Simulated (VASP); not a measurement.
# SiO2 in VASP: notebook

The runs below take SiO2 through single point, with PBE+D3(BJ).

Everything below comes from runs of VASP 6.6.1. Logs are shortened: lines on timing, memory, paths and dates and some standing lists are left out, and cuts for length are marked.

## Step 1: The cell of the first run

The cell holds a slab with vacuum, 3 atoms: a = 2.720 Å, b = 2.720 Å, c = 32.000 Å, α = 90.00°, β = 90.00°, γ = 120.00°.

## Step 2: Single point, PBE+D3(BJ)

INCAR reads:

```
ALGO = Normal
DIPOL = 0.5 0.5 0.500
EDIFF = 1E-6
ENCUT = 520
GGA = PE
GGA_COMPAT = False
IDIPOL = 3
ISIF = 2
ISMEAR = 1
IVDW = 12
LASPH = True
LCHARG = False
LDIPOL = True
LREAL = False
LWAVE = False
NBANDS = 15
NELM = 120
NELMDL = -8
PREC = Accurate
SIGMA = 0.02
```

KPOINTS reads:

```
k-points
0
Gamma
  12 12 1
```

POSCAR reads:

```
SiO2
1.0
    2.7195851443      0.0000000000      0.0000000000
   -1.3597925721      2.3552298227      0.0000000000
    0.0000000000      0.0000000000     32.0000000000
Si O
1 2
Direct
    0.0000000000      0.0000000000      0.5000000000
    0.3333333333      0.6666666667      0.5340741777
    0.3333333333      0.6666666667      0.4659258223
```

Potentials or basis: VASP PAW PBE potentials, release 64 (Si, O).

The run is started by

```sh
> cat potpaw_PBE.64/Si/POTCAR potpaw_PBE.64/O/POTCAR > POTCAR
> mpirun -np 1 vasp_std > vasp.out
```

OUTCAR:

```text
EDIFF = 1E-6
   ENCUT = 520
   GGA = PE
   ISIF = 2
   ISMEAR = 1
   IVDW = 12
   LASPH = True
   LREAL = False
   NELM = 120
   NELMDL = -8
   PREC = Accurate
 IVDW          = 12

 ion  position               nearest neighbor table
   1  0.000  0.000  0.500-   2 1.91   3 1.91   2 1.91   3 1.91   2 1.91   3 1.91
   2  0.333  0.667  0.534-   1 1.91   1 1.91   1 1.91
   3  0.333  0.667  0.466-   1 1.91   1 1.91   1 1.91

  LATTYP: Found a hexagonal cell.
 ALAT       =     2.7195851443
 C/A-ratio  =    11.7665005146

  Lattice vectors:

 A1 = (   2.7195851443,   0.0000000000,   0.0000000000)
 A2 = (  -1.3597925721,   2.3552298227,   0.0000000000)
 A3 = (   0.0000000000,   0.0000000000,  32.0000000000)

Analysis of symmetry for initial positions (statically):
=====================================================================
 Subroutine PRICEL returns:
 Original cell was already a primitive cell.

 Routine SETGRP: Setting up the symmetry group for a
 hexagonal supercell.

 Subroutine GETGRP returns: Found 12 space group operations
 (whereof 12 operations were pure point group operations)
 out of a pool of 24 trial point group operations.

The static configuration has the point symmetry D_3h.

Analysis of symmetry for dynamics (positions and initial velocities):
=====================================================================
 Subroutine PRICEL returns:
 Original cell was already a primitive cell.

 Routine SETGRP: Setting up the symmetry group for a
 hexagonal supercell.

 Subroutine GETGRP returns: Found 12 space group operations
 (whereof 12 operations were pure point group operations)
 out of a pool of 24 trial point group operations.

The dynamic configuration has the point symmetry D_3h.

 Subroutine INISYM returns: Found 12 space group operations
 (whereof 12 operations are pure point group operations),
 and found     1 'primitive' translations

----------------------------------------------------------------------------------------

                                     Primitive cell

  volume of cell :     204.9679

  direct lattice vectors                    reciprocal lattice vectors
     2.719585144  0.000000000  0.000000000     0.367703141  0.212293507  0.000000000
    -1.359792572  2.355229823  0.000000000     0.000000000  0.424587015  0.000000000
     0.000000000  0.000000000 32.000000000     0.000000000  0.000000000  0.031250000

  length of vectors
     2.719585144  2.719585144 32.000000000     0.424587015  0.424587015  0.031250000

  position of ions in fractional coordinates (direct lattice)
     0.000000000  0.000000000  0.500000000
     0.333333333  0.666666667  0.534074178
     0.333333333  0.666666667  0.465925822

  ion indices of the primitive-cell ions
   primitive index   ion index
                 1           1
                 2           2
                 3           3

----------------------------------------------------------------------------------------

 KPOINTS: k-points

Automatic generation of k-mesh.
 Grid dimensions read from file:
 generate k-points for:   12   12    1

 Generating k-lattice:

  Cartesian coordinates                     Fractional coordinates (reciprocal lattice)
     0.030641928  0.017691126  0.000000000     0.083333333  0.000000000  0.000000000
     0.000000000  0.035382251  0.000000000     0.000000000  0.083333333  0.000000000
     0.000000000  0.000000000  0.031250000     0.000000000  0.000000000  1.000000000

  Length of vectors
     0.035382251  0.035382251  0.031250000

  Shift w.r.t. Gamma in fractional coordinates (k-lattice)
     0.000000000  0.000000000  0.000000000

 Subroutine IBZKPT returns following result:
 ===========================================

 Found     19 irreducible k-points:

 Following reciprocal coordinates:
            Coordinates               Weight
  0.000000  0.000000  0.000000      1.000000
  0.083333 -0.000000  0.000000      6.000000
  0.166667  0.000000  0.000000      6.000000
  0.250000 -0.000000  0.000000      6.000000
  0.333333 -0.000000  0.000000      6.000000
  0.416667 -0.000000  0.000000      6.000000
[... 11 lines left out ...]
  0.333333  0.250000  0.000000     12.000000
  0.333333  0.333333  0.000000      2.000000
   k-points           NKPTS =     19   k-points in BZ     NKDIM =     19   number of bands    NBANDS=     15
   number of dos      NEDOS =    301   number of ions     NIONS =      3
   total plane-waves  NPLWV =  96000
   dimension x,y,z NGX =    20 NGY =   20 NGZ =  240
   dimension x,y,z NGXF=    40 NGYF=   40 NGZF=  480
   ions per type =               1   2
   NGX,Y,Z   is equivalent  to a cutoff of  12.23, 12.23, 12.47 a.u.
   NGXF,Y,Z  is equivalent  to a cutoff of  24.45, 24.45, 24.94 a.u.
 SYSTEM =  unknown system
   PREC   = accura    normal or accurate (medium, high low for compatibility)
   ISTART =      0    job   : 0-new  1-cont  2-samecut
   ICHARG =      2    charge: 1-file 2-atom 10-const
   ISPIN  =      1    spin polarized calculation?
   LNONCOLLINEAR =      F non collinear calculations
   LSORBIT =      F    spin-orbit coupling
   LASPH  =      T    aspherical Exc in radial PAW
   ENCUT  =  520.0 eV  38.22 Ry    6.18 a.u.   5.06  5.06 59.50*2*pi/ulx,y,z
   NELM   =    120;   NELMIN=  2; NELMDL= -8     # of ELM steps
   EDIFF  = 0.1E-05   stopping-criterion for ELM
   LREAL  =      F    real-space projection
   EDIFFG = 0.1E-04   stopping-criterion for IOM
   NSW    =      0    number of steps for IOM
   IBRION =     -1    ionic relax: 0-MD 1-quasi-New 2-CG
   NFREE  =      0    steps in history (QN), initial steepest desc. (CG)
   ISIF   =      2    stress and relaxation
   ISYM   =      2    0-nonsym 1-usesym 2-fastsym
   POTIM  = 0.5000    time-step for ionic-motion
   TEBEG  =    0.0;   TEEND  =   0.0 temperature during run
   PSTRESS=    0.0 pullay stress
   NELECT =      16.0000    total number of electrons
   NUPDOWN=      -1.0000    fix difference up-down
   EMIN   =  10.00;   EMAX   =-10.00  energy-range for DOS
   EFERMI =   0.00;   METHOD = LEGACY
   ISMEAR =     1;   SIGMA  =   0.02  broadening in eV -4-tet -1-fermi 0-gaus
   EFERMI_NEDOS =   21; number of points for ismear=-14 and -15
   IALGO  =     38    algorithm
   IMIX   =      4    mixing-type and parameters
     AMIX     =   0.40;   BMIX     =  1.00
     AMIX_MAG =   1.60;   BMIX_MAG =  1.00
  volume/ion in A,a.u.               =      68.32       461.06
  Fermi-wavevector in a.u.,A,eV,Ry     =   0.699659  1.322163  6.660353  0.489522
  Thomas-Fermi vector in A             =   1.783598
   LORBIT       =      0    0 simple, 1 ext, 2 COOP (PROOUT), +10 PAW based schemes
   GGA     = PE    functional components
   LHFCALC =     F    Hartree Fock is set to
   AEXX    =    0.0000 exact exchange contribution
   IVDW    =    12    specifies the selected vdW correction
   LEPSILON=     F    determine dielectric tensor
   LRPA    =     F    only Hartree local field effects (RPA)
 non-spin polarized calculation
 Methfessel and Paxton  Order N= 1 SIGMA  =   0.02
  energy-cutoff  :      520.00
  volume of cell :      204.97
 maximum number of plane-waves:      5559
   NGX = 11   NGY = 11   NGZ =119

 dipolmoment           0.000000      0.000000      0.000000 electrons x Angstroem

 number of electron      16.0000003 magnetization

 dipolmoment           0.000000      0.000000     -0.000000 electrons x Angstroem

 Free energy of the ion-electron system (eV)
  ---------------------------------------------------
  ext. energy  EPLUGINS =         0.00000000
  ---------------------------------------------------
  free energy    TOTEN  =       -20.36392577 eV

  energy without entropy =      -20.36392577  energy(sigma->0) =      -20.36392577

 E-fermi :  -6.5473     XC(G=0):  -1.9013

 val. band max:       -6.6449859988   @ k =   0.3333   0.3333   0.0000
 cond. band min:      -4.2946915272   @ k =   0.0000   0.0000   0.0000
 fundamental gap:      2.3502944716
 Fermi energy:        -6.5472556921

 k-point     1 :       0.0000    0.0000    0.0000
  band No.  band energies     occupation
      1     -27.6886      2.00000
      2     -24.7017      2.00000
      3     -12.9267      2.00000
      4      -8.9603      2.00000
      5      -8.9603      2.00000
      6      -7.6106      2.00000
      7      -7.5588      2.00000
      8      -7.5588      2.00000
      9      -4.2947      0.00000
     10       0.7479      0.00000
     11       1.6427      0.00000
     12       1.9015      0.00000
     13       1.9567      0.00000
     14       2.2690      0.00000
     15       2.5867      0.00000

 k-point     2 :       0.0833   -0.0000    0.0000
  band No.  band energies     occupation
      1     -27.5853      2.00000
      2     -24.6269      2.00000
      3     -12.8807      2.00000
      4      -9.6023      2.00000
      5      -9.0692      2.00000
      6      -7.9602      2.00000
      7      -7.6304      2.00000
      8      -7.5571      2.00000
      9      -3.7747      0.00000
     10       1.0990      0.00000
     11       1.8074      0.00000
     12       2.1096      0.00000
     13       2.1410      0.00000
     14       2.4654      0.00000
     15       2.7658      0.00000
[... 275 lines left out ...]
      3     -14.9439      2.00000
      4     -13.0810      2.00000
      5     -11.5711      2.00000
      6     -10.7131      2.00000
      7     -10.0636      2.00000
      8      -6.6749      2.00000
      9      -1.4499      0.00000
     10      -0.0383      0.00000
     11       4.8348      0.00000
     12       5.3316      0.00000
     13       7.4629      0.00000
     14       7.9253      0.00000
     15       8.3678      0.00000

 k-point    19 :       0.3333    0.3333    0.0000
  band No.  band energies     occupation
      1     -25.4518      2.00000
      2     -23.1892      2.00000
      3     -14.5029      2.00000
      4     -13.8890      2.00000
      5     -11.3768      2.00000
      6     -10.6544      2.00000
      7     -10.4974      2.00000
      8      -6.6450      2.00000
      9      -1.3321      0.00000
     10       0.0139      0.00000
     11       5.2906      0.00000
     12       5.5694      0.00000
     13       7.3692      0.00000
     14       8.3836      0.00000
     15       9.1270      0.00000

------------------------ aborting loop because EDIFF is reached ----------------------------------------

 vacuum level on the upper side and lower side of the slab       (xc-potential included)        -0.008        -0.008

 Edisp (eV)   -0.37058

 E8    (eV) :    -0.1357

  FORCE on cell =-STRESS in cart. coord.  units (eV):
  Direction    XX          YY          ZZ          XY          YZ          ZX
  --------------------------------------------------------------------------------------
  -------------------------------------------------------------------------------------
  Total      -4.19740    -4.19740     0.03466    -0.00000     0.00000     0.00000
  in kB     -32.80987   -32.80987     0.27093    -0.00000     0.00000     0.00000
  external pressure =      -21.78 kB  Pullay stress =        0.00 kB

 VOLUME and BASIS-vectors are now :
 -----------------------------------------------------------------------------
  energy-cutoff  :      520.00
  volume of cell :      204.97
      direct lattice vectors                 reciprocal lattice vectors
     2.719585144  0.000000000  0.000000000     0.367703141  0.212293507  0.000000000
    -1.359792572  2.355229823  0.000000000     0.000000000  0.424587015  0.000000000
     0.000000000  0.000000000 32.000000000     0.000000000  0.000000000  0.031250000

 POSITION                                       TOTAL-FORCE (eV/Angst)
 -----------------------------------------------------------------------------------
      0.00000      0.00000     16.00000        -0.000000     -0.000000      0.000000
     -0.00000      1.57015     17.09037        -0.000000      0.000000      0.041312
     -0.00000      1.57015     14.90963         0.000000     -0.000000     -0.041312
 -----------------------------------------------------------------------------------
    total drift:                                0.000001     -0.000000     -0.000000

  FREE ENERGIE OF THE ION-ELECTRON SYSTEM (eV)
  ---------------------------------------------------
  free  energy   TOTEN  =       -20.7345080328 eV

  energy  without entropy=      -20.7345080328  energy(sigma->0) =      -20.73450803

 vacuum level on the upper side and lower side of the slab         1.923         1.923
```

It took 86 s on 1 thread of Intel Xeon 8259CL, shared host; peak memory 0.32 GiB.

What came out:

```yaml
Free_energy: -20.7345 eV
Largest_force: 0.041 eV/Å
Band_gap_on_the_k_mesh: 2.35 eV (least direct gap 3.26 eV)
Dispersion_energy_per_atom: -0.124 eV
```

Forces in eV/Å, atoms in the order of the input:
```
Si   0.000  0.000  0.000
O    0.000  0.000  0.041
O    0.000  0.000 -0.041
```

Levels at points of the mesh, in eV from the valence-band top:
```
           k point  band 6  band 7  band 8  band 9  band 10  band 11
(0.00, 0.00, 0.00)   -0.97   -0.91   -0.91    2.35     7.39     8.29
(0.50, 0.00, 0.00)   -3.68   -1.88   -0.11    3.71     5.71    10.35
```

(Part 1 of 2 ends here.)
